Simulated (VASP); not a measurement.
# SrCoS2 (Cmme) in VASP: a series of runs

Runs on SrCoS2. Level: r2SCAN. Tasks: single point.

Program: VASP 6.6.1. These are calculated values, not measurements. Logs are shortened: lines on timing, memory, paths and dates and some standing lists are left out, and cuts for length are marked.

## (1) The cell of the first run

It takes space group Cmme (No. 67, orthorhombic). Conventional cell: a = 6.330 Å, b = 6.381 Å, c = 8.786 Å, α = 90.00°, β = 90.00°, γ = 90.00°. Sr (site symmetry mm2) has 9 S at 3.06 to 3.48 Å and 5 Co at 3.47 to 3.68 Å within 4.0 Å. Within 3.0 Å of Co (site symmetry mm2) lie 5 S at 2.25 to 2.39 Å. Within 3.0 Å of S (site symmetry mm2) lie 1 Co at 2.25 Å. Within 3.2 Å of S (site symmetry 222) lie 4 Co at 2.39 Å and 4 S at 3.17 to 3.19 Å.

## (2) Single point, r2SCAN

The input, POSCAR:

```
SrCoS2
1.0
    3.1651130000      3.1903210000      0.0000000000
    3.1651130000     -3.1903210000      0.0000000000
    0.0000000000      0.0000000000     -8.7864280000
Sr Co S
2 2 4
Direct
    0.2500000000      0.7500000000      0.8019000000
    0.7500000000      0.2500000000      0.1981000000
    0.2500000000      0.7500000000      0.4068000000
    0.7500000000      0.2500000000      0.5932000000
    0.2500000000      0.7500000000      0.1504000000
    0.7500000000      0.2500000000      0.8496000000
    0.7500000000      0.7500000000      0.5000000000
    0.2500000000      0.2500000000      0.5000000000
```

The input, INCAR.step1:

```
SYSTEM = SrCoS2
PREC = Accurate
ENCUT = 520
ISMEAR = -1
SIGMA = 0.1
LREAL = .False.
LASPH = .True.
NELM = 80
NBANDS = 41
GGA = PE
ALGO = Normal
EDIFF = 1E-4
LWAVE = .True.
LCHARG = .False.
```

The input, INCAR.step2:

```
SYSTEM = SrCoS2
PREC = Accurate
ENCUT = 520
EDIFF = 1E-7
ISMEAR = -1
SIGMA = 0.1
LREAL = .False.
LASPH = .True.
NELM = 80
ALGO = Normal
ISIF = 2
LWAVE = .False.
LCHARG = .False.
METAGGA = R2SCAN
LMIXTAU = .True.
NBANDS = 41
ISTART = 1
```

The input, KPOINTS:

```
regular mesh
0
Gamma
  4 4 2
  0 0 0
```

Potentials or basis: VASP PAW PBE potentials, release 64 (Sr_sv, Co, S).

The run is started by

```bash
$ cat potpaw_PBE.64/Sr_sv/POTCAR potpaw_PBE.64/Co/POTCAR potpaw_PBE.64/S/POTCAR > POTCAR
$ cp INCAR.step1 INCAR
$ mpirun -np 1 vasp_std > vasp.out
$ cp INCAR.step2 INCAR
$ mpirun -np 1 vasp_std > vasp.out
```

OUTCAR:

```text
SYSTEM = SrCoS2
   PREC = Accurate
   ENCUT = 520
   EDIFF = 1E-7
   ISMEAR = -1
   LREAL = .False.
   LASPH = .True.
   NELM = 80
   ISIF = 2
   METAGGA = R2SCAN
   ISTART = 1

 ion  position               nearest neighbor table
   1  0.250  0.750  0.802-   5 3.06   6 3.19   6 3.19   6 3.22   6 3.22   3 3.47   8 3.48   8 3.48
                             7 3.48   7 3.48   4 3.66   4 3.66   4 3.68   4 3.68   2 4.70   2 4.70
   2  0.750  0.250  0.198-   6 3.06   5 3.19   5 3.19   5 3.22   5 3.22   4 3.47   7 3.48   8 3.48
                             8 3.48   7 3.48   3 3.66   3 3.66   3 3.68   3 3.68   1 4.70   1 4.70
   3  0.250  0.750  0.407-   5 2.25   7 2.39   8 2.39   8 2.39   7 2.39   1 3.47   2 3.66   2 3.66
                             2 3.68   2 3.68
   4  0.750  0.250  0.593-   6 2.25   7 2.39   8 2.39   7 2.39   8 2.39   2 3.47   1 3.66   1 3.66
                             1 3.68   1 3.68
   5  0.250  0.750  0.150-   3 2.25   1 3.06   2 3.19   2 3.19   2 3.22   2 3.22
   6  0.750  0.250  0.850-   4 2.25   2 3.06   1 3.19   1 3.19   1 3.22   1 3.22
   7  0.750  0.750  0.500-   3 2.39   4 2.39   4 2.39   3 2.39   2 3.48   1 3.48   1 3.48   2 3.48

   8  0.250  0.250  0.500-   3 2.39   4 2.39   3 2.39   4 2.39   1 3.48   1 3.48   2 3.48   2 3.48

  LATTYP: Found a base centered orthorhombic cell.
 ALAT       =     6.3302260000
 B/A-ratio  =     1.0079643286
 C/A-ratio  =     1.3880117392

  Lattice vectors:

 A1 = (   3.1651130000,   3.1903210000,   0.0000000000)
 A2 = (   3.1651130000,  -3.1903210000,   0.0000000000)
 A3 = (   0.0000000000,   0.0000000000,  -8.7864280000)

Analysis of symmetry for initial positions (statically):
=====================================================================
 Subroutine PRICEL returns:
 Original cell was already a primitive cell.

 Routine SETGRP: Setting up the symmetry group for a
 base centered orthorhombic supercell.

 Subroutine GETGRP returns: Found  8 space group operations
 (whereof  4 operations were pure point group operations)
 out of a pool of  8 trial point group operations.

The static configuration has the point symmetry C_2h.
 The point group associated with its full space group is D_2h.

Analysis of symmetry for dynamics (positions and initial velocities):
=====================================================================
 Subroutine PRICEL returns:
 Original cell was already a primitive cell.

 Routine SETGRP: Setting up the symmetry group for a
 base centered orthorhombic supercell.

 Subroutine GETGRP returns: Found  8 space group operations
 (whereof  4 operations were pure point group operations)
 out of a pool of  8 trial point group operations.

The dynamic configuration has the point symmetry C_2h.
 The point group associated with its full space group is D_2h.

 Subroutine INISYM returns: Found  8 space group operations
 (whereof  4 operations are pure point group operations),
 and found     1 'primitive' translations

----------------------------------------------------------------------------------------

                                     Primitive cell

  volume of cell :     177.4459

  direct lattice vectors                    reciprocal lattice vectors
     3.165113000  3.190321000  0.000000000     0.157972243  0.156724041  0.000000000
     3.165113000 -3.190321000  0.000000000     0.157972243 -0.156724041  0.000000000
     0.000000000  0.000000000 -8.786428000     0.000000000  0.000000000 -0.113811893

  length of vectors
     4.494005828  4.494005828  8.786428000     0.222525627  0.222525627  0.113811893

  position of ions in fractional coordinates (direct lattice)
     0.250000000  0.750000000  0.801900000
     0.750000000  0.250000000  0.198100000
     0.250000000  0.750000000  0.406800000
     0.750000000  0.250000000  0.593200000
     0.250000000  0.750000000  0.150400000
     0.750000000  0.250000000  0.849600000
     0.750000000  0.750000000  0.500000000
     0.250000000  0.250000000  0.500000000

  ion indices of the primitive-cell ions
   primitive index   ion index
                 1           1
                 2           2
                 3           3
                 4           4
                 5           5
                 6           6
                 7           7
                 8           8

----------------------------------------------------------------------------------------

 KPOINTS: regular mesh

Automatic generation of k-mesh.
 Grid dimensions read from file:
 generate k-points for:    4    4    2

 Generating k-lattice:

  Cartesian coordinates                     Fractional coordinates (reciprocal lattice)
     0.039493061  0.039181010  0.000000000     0.250000000  0.000000000  0.000000000
     0.039493061 -0.039181010  0.000000000     0.000000000  0.250000000  0.000000000
     0.000000000  0.000000000 -0.056905946     0.000000000  0.000000000  0.500000000

  Length of vectors
     0.055631407  0.055631407  0.056905946

[... 66 lines left out ...]
   LORBIT       =      0    0 simple, 1 ext, 2 COOP (PROOUT), +10 PAW based schemes
   METAGGA = R2SCAN    functional components
   LHFCALC =     F    Hartree Fock is set to
   AEXX    =    0.0000 exact exchange contribution
   IVDW    =     0    specifies the selected vdW correction
   LEPSILON=     F    determine dielectric tensor
   LRPA    =     F    only Hartree local field effects (RPA)
 non-spin polarized calculation
  energy-cutoff  :      520.00
  volume of cell :      177.45
 maximum number of plane-waves:      4800
 NGX is ok and might be reduce to    36
   NGX = 17   NGY = 17   NGZ = 33

 number of electron      61.9999987 magnetization

 Free energy of the ion-electron system (eV)
  ---------------------------------------------------
  ext. energy  EPLUGINS =         0.00000000
  ---------------------------------------------------
  free energy    TOTEN  =       -98.21022104 eV

  energy without entropy =      -97.99430126  energy(sigma->0) =      -98.10226115

 E-fermi :   4.3221     XC(G=0): -10.0635

 val. band max:        4.3065633992   @ k =   0.2500   0.0000   0.5000
 cond. band min:       4.3323704547   @ k =   0.5000   0.0000   0.0000
 fundamental gap:      0.0258070556
 Fermi energy:         4.3221316136

 k-point     1 :       0.0000    0.0000    0.0000
  band No.  band energies     occupation
      1     -32.4312      2.00000
      2     -32.4284      2.00000
      3     -13.9019      2.00000
      4     -13.8148      2.00000
      5     -13.7738      2.00000
      6     -13.7709      2.00000
[... 33 lines left out ...]
     40       8.6015      0.00000
     41       8.7217      0.00000

 k-point     2 :       0.2500    0.0000    0.0000
  band No.  band energies     occupation
      1     -32.4295      2.00000
      2     -32.4275      2.00000
      3     -13.8847      2.00000
      4     -13.8436      2.00000
      5     -13.8120      2.00000
      6     -13.8010      2.00000
[... 33 lines left out ...]
     40       8.8949      0.00000
     41       9.1770      0.00000

 k-point     3 :       0.5000    0.0000    0.0000
  band No.  band energies     occupation
      1     -32.4272      2.00000
      2     -32.4272      2.00000
      3     -13.8906      2.00000
      4     -13.8906      2.00000
      5     -13.8257      2.00000
      6     -13.8257      2.00000
[... 33 lines left out ...]
     40       9.4284      0.00000
     41       9.8645      0.00000

 k-point     4 :       0.2500    0.2500    0.0000
  band No.  band energies     occupation
      1     -32.4280      2.00000
      2     -32.4266      2.00000
      3     -13.8690      2.00000
      4     -13.8396      2.00000
      5     -13.8130      2.00000
      6     -13.8099      2.00000
[... 385 lines left out ...]
     40       9.3692      0.00000
     41      10.0781      0.00000

 k-point    13 :      -0.2500    0.2500    0.5000
  band No.  band energies     occupation
      1     -32.4280      2.00000
      2     -32.4266      2.00000
      3     -13.8643      2.00000
      4     -13.8594      2.00000
      5     -13.8027      2.00000
      6     -13.8023      2.00000
[... 33 lines left out ...]
     40       9.0296      0.00000
     41       9.1598      0.00000

 k-point    14 :       0.5000    0.5000    0.5000
  band No.  band energies     occupation
      1     -32.4248      2.00000
      2     -32.4248      2.00000
      3     -13.8393      2.00000
      4     -13.8351      2.00000
      5     -13.8297      2.00000
      6     -13.8282      2.00000
[... 33 lines left out ...]
     40       8.9178      0.00000
     41       9.6102      0.00000

------------------------ aborting loop because EDIFF is reached ----------------------------------------

  FORCE on cell =-STRESS in cart. coord.  units (eV):
  Direction    XX          YY          ZZ          XY          YZ          ZX
  --------------------------------------------------------------------------------------
  -------------------------------------------------------------------------------------
  Total      -11.1987082    -11.8962949     -5.2668235      0.0000000     -0.0000000      0.0000000
  in kB     -101.1142948   -107.4128772    -47.5546947      0.0000000     -0.0000000      0.0000000
  external PRESSURE =     -85.3606222 kB  Pullay stress =       0.0000000 kB

 VOLUME and BASIS-vectors are now :
 -----------------------------------------------------------------------------
  energy-cutoff  :      520.00
  volume of cell :      177.45
      direct lattice vectors                 reciprocal lattice vectors
     3.165113000  3.190321000  0.000000000     0.157972243  0.156724041  0.000000000
     3.165113000 -3.190321000  0.000000000     0.157972243 -0.156724041  0.000000000
     0.000000000  0.000000000 -8.786428000     0.000000000  0.000000000 -0.113811893

 POSITION                                       TOTAL-FORCE (eV/Angst)
 -----------------------------------------------------------------------------------
      3.16511     -1.59516     -7.04584        -0.000000     -0.000000     -0.107218
      3.16511      1.59516     -1.74059        -0.000000     -0.000000      0.107218
      3.16511     -1.59516     -3.57432         0.000000     -0.000000     -0.556748
      3.16511      1.59516     -5.21211         0.000000     -0.000000      0.556748
      3.16511     -1.59516     -1.32148        -0.000000     -0.000000     -0.259488
      3.16511      1.59516     -7.46495        -0.000000     -0.000000      0.259488
      4.74767      0.00000     -4.39321        -0.000000      0.000000      0.000000
      1.58256      0.00000     -4.39321        -0.000000      0.000000      0.000000
 -----------------------------------------------------------------------------------
    total drift:                                0.000000     -0.000000     -0.000000

  FREE ENERGIE OF THE ION-ELECTRON SYSTEM (eV)
  ---------------------------------------------------
  free  energy   TOTEN  =       -98.2102210379 eV

  energy  without entropy=      -97.9943012604  energy(sigma->0) =      -98.10226115
```

Run time: 14 min. Hardware: 1 thread of Oxide Virtual Turin-like, shared host; peak memory 0.34 GiB.

Results:

```yaml
Free_energy: -98.2102 eV
Pressure: -8.5 GPa
Largest_force: 0.557 eV/Å
Band_gap_on_the_k_mesh: zero (band 31 reaches 4.61 eV, above the bottom of band 32 at 3.74 eV)
```

Forces on the atoms (eV/Å):
```
Sr   0.000  0.000 -0.107
Sr   0.000  0.000  0.107
Co   0.000  0.000 -0.557
Co   0.000  0.000  0.557
S    0.000  0.000 -0.259
S    0.000  0.000  0.259
S    0.000  0.000  0.000
S    0.000  0.000  0.000
```

Caveat: the PAW data sets were made with another functional, which shifts forces and pressure a little; the run has no spin polarisation. With open d or f shells a metallic result of r2SCAN can be an artefact of self-interaction; +U or a hybrid may open a gap.

## (3) Single point, r2SCAN

POSCAR is that of step 2.

The input, INCAR.step1:

```
PREC     = Accurate       # precision mode
ENCUT    = 520            # plane-wave cutoff, eV
ISMEAR   = -1             # smearing method
SIGMA    = 0.1            # smearing width, eV
LREAL    = False          # projectors in reciprocal space
LASPH    = True           # aspherical terms in the spheres
NELM     = 80             # most SCF steps
NBANDS   = 41             # bands
GGA      = PE             # functional
ALGO     = Normal         # electronic algorithm
EDIFF    = 1E-4           # SCF threshold, eV
LWAVE    = True           # write WAVECAR
LCHARG   = False          # write CHGCAR
```

The input, INCAR.step2:

```
PREC     = Accurate       # precision mode
ENCUT    = 520            # plane-wave cutoff, eV
EDIFF    = 1E-6           # SCF threshold, eV
ISMEAR   = -1             # smearing method
SIGMA    = 0.1            # smearing width, eV
LREAL    = False          # projectors in reciprocal space
LASPH    = True           # aspherical terms in the spheres
NELM     = 80             # most SCF steps
ALGO     = Normal         # electronic algorithm
ISIF     = 2              # what is computed and relaxed
LWAVE    = False          # write WAVECAR
LCHARG   = False          # write CHGCAR
METAGGA  = R2SCAN         # meta-GGA
LMIXTAU  = True         
NBANDS   = 41             # bands
ISTART   = 1
```

The input, KPOINTS:

```
Automatic mesh
0
Gamma
  4 4 2
```

Potentials or basis: VASP PAW PBE potentials, release 64 (Sr_sv, Co, S).

The run is started by

```bash
$ cat potpaw_PBE.64/Sr_sv/POTCAR potpaw_PBE.64/Co/POTCAR potpaw_PBE.64/S/POTCAR > POTCAR
$ cp INCAR.step1 INCAR
$ mpirun -np 1 vasp_std > vasp.out
$ cp INCAR.step2 INCAR
$ mpirun -np 1 vasp_std > vasp.out
```

Wall time 11 min (1 thread of Oxide Virtual Turin-like, shared host); peak memory 0.34 GiB.

It converged, with:

```
Free energy            : -98.2102 eV
Pressure               : -8.6 GPa
Largest force          : 0.557 eV/Å
Band gap on the k mesh : zero (band 31 reaches 4.61 eV, above the bottom of band 32 at 3.74 eV)
```

Forces in eV/Å, atoms in the order of the input:
```
Sr   0.000  0.000 -0.107
Sr   0.000  0.000  0.107
Co   0.000  0.000 -0.557
Co   0.000  0.000  0.557
S    0.000  0.000 -0.259
S    0.000  0.000  0.259
S    0.000  0.000  0.000
S    0.000  0.000  0.000
```

Stress tensor (GPa, compression positive):
```
-10.13   0.00   0.00
  0.00 -10.76   0.00
  0.00   0.00  -4.77
```

Levels at points of the mesh, in eV from the Fermi level:
```
           k point  band 28  band 29  band 30  band 31  band 32  band 33  band 34  band 35
(0.00, 0.00, 0.00)    -0.33    -0.32    -0.08     0.29     0.31     0.40     1.02     1.86
(0.50, 0.00, 0.00)    -0.94    -0.45    -0.45     0.01     0.01     0.54     0.54     4.35
(0.50, 0.50, 0.00)    -1.03    -0.79    -0.77    -0.58    -0.58     1.96     1.96     3.32
(0.00, 0.00, 0.50)    -0.08    -0.03    -0.02     0.10     0.11     0.38     0.76     2.02
(0.50, 0.00, 0.50)    -0.97    -0.23    -0.23     0.03     0.03     0.53     0.53     4.55
(0.50, 0.50, 0.50)    -0.99    -0.63    -0.63    -0.43    -0.42     1.96     1.96     4.01
```

Caveat: the PAW data sets were made with another functional, which shifts forces and pressure a little; the run has no spin polarisation. Spin polarisation is off, so any magnetic state and its effect on volume and gap are missing.

## (4) Single point, r2SCAN

POSCAR is that of step 3.

The input, INCAR.step1:

```
PREC = Accurate
ENCUT = 520
ISMEAR = 1
SIGMA = 0.05
LREAL = F
LASPH = T
NELM = 60
NBANDS = 41
GGA = PE
ALGO = Normal
EDIFF = 1E-4
LWAVE = T
LCHARG = F
```

The input, INCAR.step2:

```
PREC = Accurate
ENCUT = 520
EDIFF = 1E-6
ISMEAR = 1
SIGMA = 0.05
LREAL = F
LASPH = T
NELM = 60
ALGO = Normal
ISIF = 2
LWAVE = F
LCHARG = F
METAGGA = R2SCAN
LMIXTAU = T
NBANDS = 41
ISTART = 1
```

KPOINTS is that of step 3.

The run is started by

```bash
$ cat potpaw_PBE.64/Sr_sv/POTCAR potpaw_PBE.64/Co/POTCAR potpaw_PBE.64/S/POTCAR > POTCAR
$ cp INCAR.step1 INCAR
$ mpirun -np 1 vasp_std > vasp.out
$ cp INCAR.step2 INCAR
$ mpirun -np 1 vasp_std > vasp.out
```

Run time: 9.9 min. Hardware: 1 thread of Oxide Virtual Turin-like, shared host; peak memory 0.34 GiB.

It converged, with:

* Free energy: -98.0869 eV
* Pressure: -8.7 GPa
* Largest force: 0.304 eV/Å
* Band gap on the k mesh: zero (band 31 reaches 4.63 eV, above the bottom of band 32 at 3.77 eV)

Forces in eV/Å, atoms in the order of the input:
```
Sr   0.000  0.000 -0.062
Sr   0.000  0.000  0.062
Co   0.000  0.000 -0.304
Co   0.000  0.000  0.304
S    0.000  0.000 -0.283
S    0.000  0.000  0.283
S    0.000  0.000  0.000
S    0.000  0.000  0.000
```

Stress tensor (GPa, compression positive):
```
-10.52   0.00   0.00
  0.00 -11.16   0.00
  0.00   0.00  -4.52
```

Levels at points of the mesh, in eV from the Fermi level:
| k point | band 28 | band 29 | band 30 | band 31 | band 32 | band 33 | band 34 | band 35 |
| --- | --- | --- | --- | --- | --- | --- | --- | --- |
| (0.00, 0.00, 0.00) | -0.31 | -0.30 | -0.07 | 0.30 | 0.32 | 0.41 | 1.00 | 1.86 |
| (0.50, 0.00, 0.00) | -0.91 | -0.46 | -0.46 | 0.03 | 0.03 | 0.54 | 0.54 | 4.34 |
| (0.50, 0.50, 0.00) | -1.01 | -0.76 | -0.75 | -0.57 | -0.57 | 1.96 | 1.96 | 3.32 |
| (0.00, 0.00, 0.50) | -0.07 | -0.01 | 0.00 | 0.11 | 0.12 | 0.39 | 0.74 | 2.03 |
| (0.50, 0.00, 0.50) | -0.94 | -0.23 | -0.23 | 0.05 | 0.05 | 0.53 | 0.53 | 4.53 |
| (0.50, 0.50, 0.50) | -0.95 | -0.61 | -0.61 | -0.42 | -0.41 | 1.96 | 1.96 | 4.00 |

Caveat: the PAW data sets were made with another functional, which shifts forces and pressure a little; the run has no spin polarisation. With open d or f shells a metallic result of r2SCAN can be an artefact of self-interaction; +U or a hybrid may open a gap.
